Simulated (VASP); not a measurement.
# I (Cmce) in VASP: a series of runs, part 3 of 3

VASP 6.6.1. The steps go on from the part before.

## Step 4: Single point, r2SCAN (43.01 Å³/atom)

This run uses another cell than the first one, of 43.01 Å³/atom.

Input file POSCAR:

```
I
1.0
    3.8323310233     -2.2989766228      0.0000000000
    3.8323310233      2.2989766228      0.0000000000
    0.0000000000      0.0000000000      9.7644238518
I
4
Direct
    0.8452745256      0.1547254744      0.8800124193
    0.3452745256      0.6547254744      0.6199875807
    0.1547254744      0.8452745256      0.1199875807
    0.6547254744      0.3452745256      0.3800124193
```

Input file INCAR.step1:

```
SYSTEM = I
PREC = Accurate
ENCUT = 520
ISMEAR = 0
SIGMA = 0.01
LREAL = .FALSE.
LASPH = .TRUE.
NELM = 100
NBANDS = 22
GGA = PE
ALGO = Normal
EDIFF = 1E-4
LWAVE = .TRUE.
LCHARG = .FALSE.
```

Input file INCAR.step2:

```
SYSTEM = I
PREC = Accurate
ENCUT = 520
EDIFF = 1E-6
ISMEAR = 0
SIGMA = 0.01
LREAL = .FALSE.
LASPH = .TRUE.
NELM = 100
ALGO = Normal
ISIF = 2
LWAVE = .FALSE.
LCHARG = .FALSE.
METAGGA = R2SCAN
LMIXTAU = .TRUE.
NBANDS = 22
ISTART = 1
```

Input file KPOINTS:

```
regular mesh
0
G
  6 6 2
  0 0 0
```

Potentials or basis: VASP PAW PBE potentials, release 64 (I).

On the command line:

```sh
cat potpaw_PBE.64/I/POTCAR > POTCAR
cp INCAR.step1 INCAR
mpirun -np 1 vasp_std > vasp.out
cp INCAR.step2 INCAR
mpirun -np 1 vasp_std > vasp.out
```

OUTCAR:

```text
SYSTEM = I
   PREC = Accurate
   ENCUT = 520
   EDIFF = 1E-6
   ISMEAR = 0
   LREAL = .FALSE.
   LASPH = .TRUE.
   NELM = 100
   ISIF = 2
   METAGGA = R2SCAN
   ISTART = 1

 ion  position               nearest neighbor table
   1  0.845  0.155  0.880-   3 2.74   2 3.43   2 3.43
   2  0.345  0.655  0.620-   4 2.74   1 3.43   1 3.43
   3  0.155  0.845  0.120-   1 2.74   4 3.43   4 3.43
   4  0.655  0.345  0.380-   2 2.74   3 3.43   3 3.43

  LATTYP: Found a base centered orthorhombic cell.
 ALAT       =     4.5979532456
[... 794 lines left out ...]
     21      10.2833      0.00000
     22      10.2833      0.00000

 [... further k-points ...]
[... 5 lines left out ...]
  --------------------------------------------------------------------------------------
  -------------------------------------------------------------------------------------
  Total        0.1094956      0.7612266      1.4767945      0.0000000      0.0000000      0.0000000
  in kB        1.0196076      7.0884344     13.7517026      0.0000000      0.0000000      0.0000000
  external PRESSURE =       7.2865815 kB  Pullay stress =       0.0000000 kB

 VOLUME and BASIS-vectors are now :
 -----------------------------------------------------------------------------
  energy-cutoff  :      520.00
  volume of cell :      172.06
      direct lattice vectors                 reciprocal lattice vectors
     3.832331023 -2.298976623  0.000000000     0.130468897 -0.217488075  0.000000000
     3.832331023  2.298976623  0.000000000     0.130468897  0.217488075  0.000000000
     0.000000000  0.000000000  9.764423852     0.000000000  0.000000000  0.102412597

 POSITION                                       TOTAL-FORCE (eV/Angst)
 -----------------------------------------------------------------------------------
      3.83233     -1.58756      8.59281         0.000000      0.121105     -0.138998
      3.83233      0.71142      6.05382         0.000000      0.121105      0.138998
      3.83233      1.58756      1.17161         0.000000     -0.121105      0.138998
      3.83233     -0.71142      3.71060         0.000000     -0.121105     -0.138998
 -----------------------------------------------------------------------------------
    total drift:                               -0.000000     -0.000000     -0.000000

  FREE ENERGIE OF THE ION-ELECTRON SYSTEM (eV)
  ---------------------------------------------------
  free  energy   TOTEN  =       -98.2099688279 eV

  energy  without entropy=      -98.2099688279  energy(sigma->0) =      -98.20996883
```

OUTCAR.step1:

```text
SYSTEM = I
   PREC = Accurate
   ENCUT = 520
   ISMEAR = 0
   LREAL = .FALSE.
   LASPH = .TRUE.
[... 833 lines left out ...]
      3.83233      0.71142      6.05382         0.000000      0.204618      0.328465
      3.83233      1.58756      1.17161         0.000000     -0.204618      0.328465
      3.83233     -0.71142      3.71060         0.000000     -0.204618     -0.328465
 -----------------------------------------------------------------------------------
    total drift:                               -0.000000     -0.000000     -0.000000

  FREE ENERGIE OF THE ION-ELECTRON SYSTEM (eV)
  ---------------------------------------------------
  free  energy   TOTEN  =        -6.0057270863 eV

  energy  without entropy=       -6.0057270863  energy(sigma->0) =       -6.00572709
```

OSZICAR.step1:

```text
N       E                     dE             d eps       ncg     rms          rms(c)
DAV:   1     0.152865384432E+03    0.15287E+03   -0.10339E+04  1144   0.102E+03
DAV:   2     0.603364368167E+01   -0.14683E+03   -0.14268E+03  1592   0.155E+02
DAV:   3    -0.593656136519E+01   -0.11970E+02   -0.11928E+02  1454   0.506E+01
DAV:   4    -0.621120990517E+01   -0.27465E+00   -0.27461E+00  1506   0.914E+00
DAV:   5    -0.621698165170E+01   -0.57717E-02   -0.57717E-02  1490   0.132E+00    0.965E+00
DAV:   6    -0.605859899329E+01    0.15838E+00   -0.14171E-01  1354   0.167E+00    0.652E+00
DAV:   7    -0.601444970567E+01    0.44149E-01   -0.35055E-01  1312   0.262E+00    0.620E-01
DAV:   8    -0.600555072655E+01    0.88990E-02   -0.47831E-02  1222   0.102E+00    0.326E-01
DAV:   9    -0.600565088443E+01   -0.10016E-03   -0.11521E-03  1378   0.188E-01    0.187E-01
DAV:  10    -0.600572708627E+01   -0.76202E-04   -0.81875E-05   860   0.554E-02
   1 F= -.60057271E+01 E0= -.60057271E+01  d E =-.344338E-57
```

Run time: 4.4 min. Hardware: 1 thread of Intel Xeon 8259CL, shared host; peak memory 0.37 GiB.

What came out:

- Free energy: -98.2100 eV
- Pressure: 0.7 GPa
- Largest force: 0.184 eV/Å
- Band gap on the k mesh: 1.30 eV (least direct gap 1.39 eV)

Forces on the atoms (eV/Å):
```
I    0.000  0.121 -0.139
I    0.000  0.121  0.139
I    0.000 -0.121  0.139
I    0.000 -0.121 -0.139
```

Stress tensor (GPa, compression positive):
```
0.10 0.00 0.00
0.00 0.71 0.00
0.00 0.00 1.38
```

Caveat: the PAW data sets were made with another functional, which shifts forces and pressure a little; spin-orbit coupling is left out, which moves the levels of the heavy elements. A k mesh can miss the band edges.

## Step 5: Single point, r2SCAN

This run uses another cell than the first one, of 44.34 Å³/atom.

Input file POSCAR:

```
I
1.0
    3.8714391430     -2.3224371883      0.0000000000
    3.8714391430      2.3224371883      0.0000000000
    0.0000000000      0.0000000000      9.8640677120
I
4
Direct
    0.8452745256      0.1547254744      0.8800124193
    0.3452745256      0.6547254744      0.6199875807
    0.1547254744      0.8452745256      0.1199875807
    0.6547254744      0.3452745256      0.3800124193
```

Input file INCAR.step1:

```
ALGO     = Normal         # electronic algorithm
EDIFF    = 1E-4           # SCF threshold, eV
ENCUT    = 520            # plane-wave cutoff, eV
GGA      = PE             # functional
ISMEAR   = 0              # smearing method
LASPH    = T              # aspherical terms in the spheres
LCHARG   = F              # write CHGCAR
LREAL    = F              # projectors in reciprocal space
LWAVE    = T              # write WAVECAR
NBANDS   = 22             # bands
NELM     = 60             # most SCF steps
PREC     = Accurate       # precision mode
SIGMA    = 0.01           # smearing width, eV
```

Input file INCAR.step2:

```
ALGO     = Normal         # electronic algorithm
EDIFF    = 1E-6           # SCF threshold, eV
ENCUT    = 520            # plane-wave cutoff, eV
ISIF     = 2              # what is computed and relaxed
ISMEAR   = 0              # smearing method
ISTART   = 1            
LASPH    = T              # aspherical terms in the spheres
LCHARG   = T              # write CHGCAR
LELF     = T              # ELF
LMIXTAU  = T            
LREAL    = F              # projectors in reciprocal space
LVHAR    = T            
LWAVE    = F              # write WAVECAR
METAGGA  = R2SCAN         # meta-GGA
NBANDS   = 22             # bands
NELM     = 60             # most SCF steps
PREC     = Accurate       # precision mode
SIGMA    = 0.01           # smearing width, eV
```

Input file KPOINTS:

```
k-points
0
Gamma
  6 6 2
```

On the command line:

```sh
cat potpaw_PBE.64/I/POTCAR > POTCAR
cp INCAR.step1 INCAR
mpirun -np 1 vasp_std > vasp.out
cp INCAR.step2 INCAR
mpirun -np 1 vasp_std > vasp.out
```

It took 5.2 min on 1 thread of Intel Xeon 8259CL, shared host; peak memory 0.38 GiB.

It converged, with:

```
Free energy            : -98.2214 eV
Pressure               : -0.1 GPa
Largest force          : 0.004 eV/Å
Band gap on the k mesh : 1.23 eV (least direct gap 1.31 eV)
```

Forces on the atoms (eV/Å):
```
I    0.000 -0.002  0.004
I    0.000 -0.002 -0.004
I    0.000  0.002 -0.004
I    0.000  0.002  0.004
```

Levels at points of the mesh, in eV from the valence-band top:
| k point | band 12 | band 13 | band 14 | band 15 | band 16 | band 17 |
| --- | --- | --- | --- | --- | --- | --- |
| (0.00, 0.00, 0.00) | -0.58 | -0.38 | 0.00 | 1.31 | 2.20 | 5.62 |
| (0.50, 0.00, 0.00) | -1.42 | -0.65 | -0.65 | 2.32 | 2.32 | 5.84 |
| (0.50, 0.50, 0.00) | -1.40 | -0.72 | -0.34 | 1.23 | 1.97 | 5.54 |
| (0.00, 0.00, 0.50) | -0.96 | -0.16 | -0.16 | 1.62 | 1.62 | 6.01 |
| (0.50, 0.00, 0.50) | -0.82 | -0.04 | -0.04 | 1.62 | 1.62 | 6.22 |
| (0.50, 0.50, 0.50) | -1.16 | -1.00 | -1.00 | 1.47 | 1.47 | 6.49 |

Caveat: the PAW data sets were made with another functional, which shifts forces and pressure a little; spin-orbit coupling is left out, which moves the levels of the heavy elements.

## Step 6: The runs side by side

| level | cell | k mesh | gap on the mesh (eV) | pressure (GPa) | largest force (eV/Å) |
| --- | --- | --- | --- | --- | --- |
| r2SCAN | a = 4.422, b = 4.422, c = 9.663 Å, angles 90.0, 90.0, 61.9°, 4 atoms | 6 × 6 × 2 | 1.37 | 1.7 | 0.40 |
| PBE | a = 4.515, b = 4.515, c = 9.864 Å, angles 90.0, 90.0, 61.9°, 4 atoms | 6 × 6 × 4 | 1.03 | 0.5 | 0.20 |
| r2SCAN | a = 4.469, b = 4.469, c = 9.764 Å, angles 90.0, 90.0, 61.9°, 4 atoms | 6 × 6 × 2 | 1.30 | 0.7 | 0.18 |
| r2SCAN | a = 4.515, b = 4.515, c = 9.864 Å, angles 90.0, 90.0, 61.9°, 4 atoms | 6 × 6 × 2 | 1.23 | -0.1 | - |

Alike in all rows: task single point; potentials or basis VASP PAW PBE potentials, release 64 (I); no spin polarisation; cutoff (eV) 520; smearing gaussian 0.01 eV.

Caveats: spin-orbit coupling is left out, which moves the levels of the heavy elements; the PAW data sets were made with another functional, which shifts forces and pressure a little (at least some runs).

Absolute energies hang on the potentials; compare differences alone.
